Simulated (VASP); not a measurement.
# NbVTe3 (Pm-3m) in VASP: further runs

NbVTe3 is run at these levels: PBE; tasks: single point, relaxation of cell and atoms.

All numbers are computed with VASP 6.6.1; they aren't measurements. Logs are shortened: lines on timing, memory, paths and dates and some standing lists are left out, and cuts for length are marked.

### 1 The cell of the first run

It takes space group Pm-3m (No. 221, cubic). Conventional cell: a = 5.409 Å, b = 5.409 Å, c = 5.409 Å, α = 90.00°, β = 90.00°, γ = 90.00°. Within 3.6 Å of Nb (site symmetry m-3m) lie 6 Te at 2.70 Å. Within 5.0 Å of V (site symmetry m-3m) lie 12 Te at 3.82 Å and 8 Nb at 4.68 Å. Within 3.6 Å of Te (site symmetry 4/mmm) lie 2 Nb at 2.70 Å.

The cell was generated, and may not be a known phase.

### 2 Single point, PBE, collinear spin, ferromagnetic start

Input file INCAR:

```
ALGO = Normal
EDIFF = 1E-6
ENCUT = 520
GGA = PE
ISIF = 2
ISMEAR = 0
ISPIN = 2
LASPH = T
LCHARG = F
LMAXMIX = 4
LORBIT = 11
LREAL = F
LWAVE = F
MAGMOM = 0 2 0 0 0
NBANDS = 34
NELM = 150
PREC = Accurate
SIGMA = 0.1
```

Input file KPOINTS:

```
k-points
0
Gamma
  4 4 4
```

Input file POSCAR:

```
NbVTe3
1.0
    5.4093304365      0.0000000000      0.0000000000
    0.0000000000      5.4093304365      0.0000000000
    0.0000000000      0.0000000000      5.4093304365
Nb V Te
1 1 3
Direct
    0.5000000000      0.5000000000      0.5000000000
    0.0000000000      0.0000000000      0.0000000000
    0.5000000000      0.5000000000      0.0000000000
    0.0000000000      0.5000000000      0.5000000000
    0.5000000000      0.0000000000      0.5000000000
```

Potentials or basis: VASP PAW PBE potentials, release 64 (Nb_sv, V_sv, Te).

On the command line:

```
$ cat potpaw_PBE.64/Nb_sv/POTCAR potpaw_PBE.64/V_sv/POTCAR potpaw_PBE.64/Te/POTCAR > POTCAR
$ mpirun -np 1 vasp_std > vasp.out
```

OUTCAR:

```text
EDIFF = 1E-6
   ENCUT = 520
   GGA = PE
   ISIF = 2
   ISMEAR = 0
   ISPIN = 2
   LASPH = T
   LORBIT = 11
   LREAL = F
   NELM = 150
   PREC = Accurate

 ion  position               nearest neighbor table
   1  0.500  0.500  0.500-   3 2.70   4 2.70   5 2.70   3 2.70   5 2.70   4 2.70
   2  0.000  0.000  0.000-
   3  0.500  0.500  0.000-   1 2.70   1 2.70
   4  0.000  0.500  0.500-   1 2.70   1 2.70
   5  0.500  0.000  0.500-   1 2.70   1 2.70

  LATTYP: Found a simple cubic cell.
 ALAT       =     5.4093304365

  Lattice vectors:

 A1 = (   5.4093304365,   0.0000000000,   0.0000000000)
 A2 = (   0.0000000000,   5.4093304365,   0.0000000000)
 A3 = (   0.0000000000,   0.0000000000,   5.4093304365)

Analysis of symmetry for initial positions (statically):
=====================================================================
 Subroutine PRICEL returns:
 Original cell was already a primitive cell.

 Routine SETGRP: Setting up the symmetry group for a
 simple cubic supercell.

 Subroutine GETGRP returns: Found 48 space group operations
 (whereof 48 operations were pure point group operations)
 out of a pool of 48 trial point group operations.

The static configuration has the point symmetry O_h .

Analysis of symmetry for dynamics (positions and initial velocities):
=====================================================================
 Subroutine PRICEL returns:
 Original cell was already a primitive cell.

 Routine SETGRP: Setting up the symmetry group for a
 simple cubic supercell.

 Subroutine GETGRP returns: Found 48 space group operations
 (whereof 48 operations were pure point group operations)
 out of a pool of 48 trial point group operations.

The dynamic configuration has the point symmetry O_h .

Analysis of structural, dynamic, and magnetic symmetry:
=====================================================================
 Subroutine PRICEL returns:
 Original cell was already a primitive cell.

 Routine SETGRP: Setting up the symmetry group for a
 simple cubic supercell.

 Subroutine GETGRP returns: Found 48 space group operations
 (whereof 48 operations were pure point group operations)
 out of a pool of 48 trial point group operations.

The overall configuration has the point symmetry O_h .

 Subroutine INISYM returns: Found 48 space group operations
 (whereof 48 operations are pure point group operations),
 and found     1 'primitive' translations

----------------------------------------------------------------------------------------

                                     Primitive cell

  volume of cell :     158.2816

  direct lattice vectors                    reciprocal lattice vectors
     5.409330437  0.000000000  0.000000000     0.184865763  0.000000000  0.000000000
     0.000000000  5.409330437  0.000000000     0.000000000  0.184865763  0.000000000
     0.000000000  0.000000000  5.409330437     0.000000000  0.000000000  0.184865763

  length of vectors
     5.409330437  5.409330437  5.409330437     0.184865763  0.184865763  0.184865763

  position of ions in fractional coordinates (direct lattice)
     0.500000000  0.500000000  0.500000000
     0.000000000  0.000000000  0.000000000
     0.500000000  0.500000000  0.000000000
     0.000000000  0.500000000  0.500000000
     0.500000000  0.000000000  0.500000000

  ion indices of the primitive-cell ions
   primitive index   ion index
                 1           1
                 2           2
                 3           3
                 4           4
                 5           5

----------------------------------------------------------------------------------------

 KPOINTS: k-points

Automatic generation of k-mesh.
 Grid dimensions read from file:
 generate k-points for:    4    4    4

 Generating k-lattice:

  Cartesian coordinates                     Fractional coordinates (reciprocal lattice)
     0.046216441  0.000000000  0.000000000     0.250000000  0.000000000  0.000000000
     0.000000000  0.046216441  0.000000000     0.000000000  0.250000000  0.000000000
     0.000000000  0.000000000  0.046216441     0.000000000  0.000000000  0.250000000

  Length of vectors
     0.046216441  0.046216441  0.046216441

  Shift w.r.t. Gamma in fractional coordinates (k-lattice)
     0.000000000  0.000000000  0.000000000

 Subroutine IBZKPT returns following result:
 ===========================================

 Found     10 irreducible k-points:

 Following reciprocal coordinates:
            Coordinates               Weight
  0.000000  0.000000  0.000000      1.000000
  0.250000  0.000000  0.000000      6.000000
  0.500000  0.000000  0.000000      3.000000
  0.250000  0.250000  0.000000     12.000000
  0.500000  0.250000  0.000000     12.000000
  0.500000  0.500000  0.000000      3.000000
  0.250000  0.250000  0.250000      8.000000
  0.500000  0.250000  0.250000     12.000000
  0.500000  0.500000  0.250000      6.000000
  0.500000  0.500000  0.500000      1.000000
   k-points           NKPTS =     10   k-points in BZ     NKDIM =     10   number of bands    NBANDS=     34
   number of dos      NEDOS =    301   number of ions     NIONS =      5
   total plane-waves  NPLWV =  64000
   dimension x,y,z NGX =    40 NGY =   40 NGZ =   40
   dimension x,y,z NGXF=    80 NGYF=   80 NGZF=   80
   ions per type =               1   1   3
   NGX,Y,Z   is equivalent  to a cutoff of  12.29, 12.29, 12.29 a.u.
   NGXF,Y,Z  is equivalent  to a cutoff of  24.59, 24.59, 24.59 a.u.
 SYSTEM =  unknown system
   PREC   = accura    normal or accurate (medium, high low for compatibility)
   ISTART =      0    job   : 0-new  1-cont  2-samecut
   ICHARG =      2    charge: 1-file 2-atom 10-const
   ISPIN  =      2    spin polarized calculation?
   LNONCOLLINEAR =      F non collinear calculations
   LSORBIT =      F    spin-orbit coupling
   LASPH  =      T    aspherical Exc in radial PAW
   ENCUT  =  520.0 eV  38.22 Ry    6.18 a.u.  10.06 10.06 10.06*2*pi/ulx,y,z
   NELM   =    150;   NELMIN=  2; NELMDL= -5     # of ELM steps
   EDIFF  = 0.1E-05   stopping-criterion for ELM
   LREAL  =      F    real-space projection
   EDIFFG = 0.1E-04   stopping-criterion for IOM
   NSW    =      0    number of steps for IOM
   IBRION =     -1    ionic relax: 0-MD 1-quasi-New 2-CG
   NFREE  =      0    steps in history (QN), initial steepest desc. (CG)
   ISIF   =      2    stress and relaxation
   ISYM   =      2    0-nonsym 1-usesym 2-fastsym
   POTIM  = 0.5000    time-step for ionic-motion
   TEBEG  =    0.0;   TEEND  =   0.0 temperature during run
   PSTRESS=    0.0 pullay stress
   NELECT =      44.0000    total number of electrons
   NUPDOWN=      -1.0000    fix difference up-down
   EMIN   =  10.00;   EMAX   =-10.00  energy-range for DOS
   EFERMI =   0.00;   METHOD = LEGACY
   ISMEAR =     0;   SIGMA  =   0.10  broadening in eV -4-tet -1-fermi 0-gaus
   EFERMI_NEDOS =   21; number of points for ismear=-14 and -15
   IALGO  =     38    algorithm
   IMIX   =      4    mixing-type and parameters
     AMIX     =   0.40;   BMIX     =  1.00
     AMIX_MAG =   1.60;   BMIX_MAG =  1.00
  volume/ion in A,a.u.               =      31.66       213.63
  Fermi-wavevector in a.u.,A,eV,Ry     =   1.068437  2.019053 15.531831  1.141557
  Thomas-Fermi vector in A             =   2.204085
   LORBIT       =     11    0 simple, 1 ext, 2 COOP (PROOUT), +10 PAW based schemes
   GGA     = PE    functional components
   LHFCALC =     F    Hartree Fock is set to
   AEXX    =    0.0000 exact exchange contribution
   IVDW    =     0    specifies the selected vdW correction
   LEPSILON=     F    determine dielectric tensor
   LRPA    =     F    only Hartree local field effects (RPA)
 spin polarized calculation
 Gauss-broadening in eV      SIGMA  =   0.10
  energy-cutoff  :      520.00
  volume of cell :      158.28
 maximum number of plane-waves:      4337
   NGX = 21   NGY = 21   NGZ = 21

 number of electron      43.9999974 magnetization       0.8933416

 Free energy of the ion-electron system (eV)
  ---------------------------------------------------
  ext. energy  EPLUGINS =         0.00000000
  ---------------------------------------------------
  free energy    TOTEN  =       -24.17408481 eV

  energy without entropy =      -24.10995406  energy(sigma->0) =      -24.14201944

 E-fermi :   5.7607     XC(G=0):  -9.2064

 val. band max:        5.7597521029   @ k =   0.2500   0.2500   0.0000
 cond. band min:       5.7621998781   @ k =   0.5000   0.2500   0.2500
 fundamental gap:      0.0024477751
 Fermi energy:         5.7607446722

 spin component 1

 k-point     1 :       0.0000    0.0000    0.0000
  band No.  band energies     occupation
      1     -59.2277      1.00000
      2     -49.9845      1.00000
      3     -33.1058      1.00000
      4     -33.1056      1.00000
      5     -33.1054      1.00000
      6     -26.0923      1.00000
[... 359 lines left out ...]
     33      11.9956      0.00000
     34      12.2929      0.00000
 Fermi energy:         5.7607446722

 spin component 2

 k-point     1 :       0.0000    0.0000    0.0000
  band No.  band energies     occupation
      1     -58.3837      1.00000
      2     -50.1118      1.00000
      3     -32.2739      1.00000
      4     -32.2739      1.00000
      5     -32.2739      1.00000
      6     -26.2374      1.00000
[... 359 lines left out ...]
     33      11.9502      0.00000
     34      11.9502      0.00000

------------------------ aborting loop because EDIFF is reached ----------------------------------------

  FORCE on cell =-STRESS in cart. coord.  units (eV):
  Direction    XX          YY          ZZ          XY          YZ          ZX
  --------------------------------------------------------------------------------------
  -------------------------------------------------------------------------------------
  Total       -0.2659704     -0.2659704     -0.2659704      0.0000000     -0.0000000     -0.0000000
  in kB       -2.6922371     -2.6922371     -2.6922371      0.0000000     -0.0000000     -0.0000000
  external PRESSURE =      -2.6922371 kB  Pullay stress =       0.0000000 kB

 VOLUME and BASIS-vectors are now :
 -----------------------------------------------------------------------------
  energy-cutoff  :      520.00
  volume of cell :      158.28
      direct lattice vectors                 reciprocal lattice vectors
     5.409330437  0.000000000  0.000000000     0.184865763  0.000000000  0.000000000
     0.000000000  5.409330437  0.000000000     0.000000000  0.184865763  0.000000000
     0.000000000  0.000000000  5.409330437     0.000000000  0.000000000  0.184865763

 POSITION                                       TOTAL-FORCE (eV/Angst)
 -----------------------------------------------------------------------------------
      2.70467      2.70467      2.70467         0.000000      0.000000      0.000000
      0.00000      0.00000      0.00000         0.000000      0.000000      0.000000
      2.70467      2.70467      0.00000         0.000000      0.000000      0.000000
      0.00000      2.70467      2.70467         0.000000      0.000000      0.000000
      2.70467      0.00000      2.70467         0.000000      0.000000      0.000000
 -----------------------------------------------------------------------------------
    total drift:                                0.000000      0.000000     -0.000000

  FREE ENERGIE OF THE ION-ELECTRON SYSTEM (eV)
  ---------------------------------------------------
  free  energy   TOTEN  =       -24.1740848132 eV

  energy  without entropy=      -24.1099540617  energy(sigma->0) =      -24.14201944

 total charge

# of ion       s       p       d       tot
------------------------------------------
    1        2.152   6.010   2.475  10.636
    2        2.153   5.982   2.998  11.133
    3        1.379   1.992   0.037   3.408
    4        1.379   1.992   0.037   3.408
    5        1.379   1.992   0.037   3.408
--------------------------------------------------
tot          8.443  17.968   5.583  31.994

 magnetization (x)

# of ion       s       p       d       tot
------------------------------------------
    1       -0.003  -0.002  -0.183  -0.187
    2        0.013   0.002   0.889   0.905
    3        0.002   0.023  -0.001   0.024
    4        0.002   0.023  -0.001   0.024
    5        0.002   0.023  -0.001   0.024
--------------------------------------------------
tot          0.016   0.071   0.703   0.790
```

Run time: 2 min. Hardware: 1 thread of AMD EPYC 9R45 (Zen 5), shared host; peak memory 0.31 GiB.

Results:

```yaml
Free_energy: -24.1741 eV
Pressure: -0.3 GPa
Net_moment: 0.89 μB per cell
Site_moments: Nb -0.19; V +0.91; Te +0.02 μB
Valence_electrons_inside_the_program's_atomic_spheres: Nb 10.64; V 11.13; Te 3.41
```

Caveat: spin-orbit coupling is left out, which moves the levels of the heavy elements.

### 3 Relaxation of cell and atoms, PBE, collinear spin, ferromagnetic start

This run uses another cell than the first one, of 25.63 Å³/atom.

Input file INCAR:

```
PREC = Accurate ; ENCUT = 600
EDIFF = 1E-6 ; ISMEAR = 0
SIGMA = 0.1 ; LREAL = F
LASPH = T ; NELM = 150
ALGO = Normal ; ISIF = 3
LWAVE = F ; LCHARG = F
ISPIN = 2 ; MAGMOM = 0 2 0 0 0
LORBIT = 11 ; LMAXMIX = 4
GGA = PE ; IBRION = 2
NSW = 90 ; EDIFFG = -0.04
```

Input file KPOINTS:

```
Automatic mesh
0
Gamma
  4 4 4
```

POSCAR, as its differences from that of step 2:

```diff
@@ -2,5 +2,5 @@
 1.0
-    5.4093304365      0.0000000000      0.0000000000
-    0.0000000000      5.4093304365      0.0000000000
-    0.0000000000      0.0000000000      5.4093304365
+    5.0416960800      0.0000000000      0.0000000000
+    0.0000000000      5.0416960800      0.0000000000
+    0.0000000000      0.0000000000      5.0416960800
 Nb V Te
```

Potentials or basis: VASP PAW PBE potentials, release 64 (Nb_sv, V_sv, Te).

On the command line:

```
$ cat potpaw_PBE.64/Nb_sv/POTCAR potpaw_PBE.64/V_sv/POTCAR potpaw_PBE.64/Te/POTCAR > POTCAR
$ mpirun -np 1 vasp_std > vasp.out
```

Wall time 9.2 min (1 thread of AMD EPYC 9R45 (Zen 5), shared host); peak memory 0.31 GiB.

It converged, with:

```yaml
Free_energy: -25.5813 eV
Relaxed_volume: 31.53 Å³/atom
Relaxed_cell: a = 5.402 Å, b = 5.402 Å, c = 5.402 Å, α = 90.00°, β = 90.00°, γ = 90.00°
Space_group_after_relaxing_to_0.1_Å: Pm-3m (No. 221)
Energy_gained_by_relaxing: 549.3 meV/atom
Ionic_steps: 5
Pressure_after_relaxing: 0.0 GPa
Net_moment: 4.00 μB per cell
Site_moments: Nb +0.51; V +3.16; Te -0.13 μB
Valence_electrons_inside_the_program's_atomic_spheres: Nb 10.65; V 11.24; Te 3.41
```

The path:
| step | energy change (eV) | largest force (eV/Å) | pressure (GPa) | volume (Å³) |
| --- | --- | --- | --- | --- |
| 1 | 0.0000 | 0.0000 | 17.28 | 128.15 |
| 2 | -2.1022 | 0.0000 | -6.14 | 186.57 |
| 3 | -2.5732 | 0.0000 | -3.62 | 171.16 |
| 4 | -2.7236 | 0.0000 | -1.04 | 161.04 |
| 5 | -2.7467 | 0.0000 | 0.02 | 157.65 |

Final structure:
```yaml
crystal:
  lattice:
    - [5.40210, 0.00000, 0.00000]
    - [0.00000, 5.40210, 0.00000]
    - [0.00000, 0.00000, 5.40210]
  atoms:
    - { symbol: Nb, position: [0.50000, 0.50000, 0.50000] }
    - { symbol: V, position: [0.00000, 0.00000, 0.00000] }
    - { symbol: Te, position: [0.50000, 0.50000, 0.00000] }
    - { symbol: Te, position: [0.00000, 0.50000, 0.50000] }
    - { symbol: Te, position: [0.50000, 0.00000, 0.50000] }
```

Levels at points of the mesh, in eV from the Fermi level:
Spin up:
| k point | band 22 | band 23 | band 24 | band 25 | band 26 | band 27 |
| --- | --- | --- | --- | --- | --- | --- |
| (0.00, 0.00, 0.00) | -0.41 | -0.41 | -0.34 | -0.26 | -0.26 | -0.26 |
| (0.50, 0.00, 0.00) | -0.38 | -0.19 | 0.32 | 0.33 | 0.33 | 1.03 |
| (0.50, 0.50, 0.00) | -0.28 | -0.21 | -0.21 | -0.03 | 0.79 | 1.33 |
| (0.50, 0.50, 0.50) | -0.15 | -0.15 | 0.49 | 0.49 | 0.49 | 0.70 |
Spin down:
```tsv
k point	band 16	band 17	band 18	band 19	band 20	band 21	band 22	band 23	band 24	band 25
(0.00, 0.00, 0.00)	-1.31	-1.31	-0.76	-0.76	-0.76	-0.37	-0.37	-0.37	0.59	0.86
(0.50, 0.00, 0.00)	-3.05	-2.92	-1.97	-0.70	-0.69	-0.69	1.04	1.40	1.90	2.77
(0.50, 0.50, 0.00)	-3.02	-2.62	-2.28	-2.28	0.18	0.90	1.32	1.32	1.45	2.15
(0.50, 0.50, 0.50)	-4.02	-4.02	0.30	0.30	0.30	0.50	1.23	1.23	1.23	2.48
```

Caveat: the volume moved by over 15 % at a fixed basis, so the end points are rough; the highest band is partly filled, so the run has too few bands; spin-orbit coupling is left out, which moves the levels of the heavy elements.
